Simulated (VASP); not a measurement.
NaH:

```
Na H
1.0
     3.95331    0.00000    0.00000
    -1.97665    3.42366    0.00000
     0.00000    0.00000    4.82832
Na H
2 2
Direct
  0.33333 0.66667 0.25000
  0.66667 0.33333 0.75000
  0.66667 0.33333 0.25000
  0.33333 0.66667 0.75000
```

Program: VASP 6.6.1. Alike in all runs: task single point; potentials or basis VASP PAW PBE potentials, release 64 (Na_pv, H); no spin polarisation; cell as given; smearing gaussian 0.01 eV. Hardware: 1 thread of Intel(R) Xeon(R) Platinum 8488C (Sapphire Rapids), with other jobs on the host.

**Question.** Order these runs on this cell by their wall time, lowest first.
A. level PBEsol; k mesh 6 × 6 × 4; cutoff (eV) 500
B. level r2SCAN; k mesh 6 × 6 × 4; cutoff (eV) 550
C. level PBEsol; k mesh 3 × 3 × 2; cutoff (eV) 500

**Answer.** C (7.1 s), A (16 s), B (76 s).

Caveats: some runs use coarse meshes.
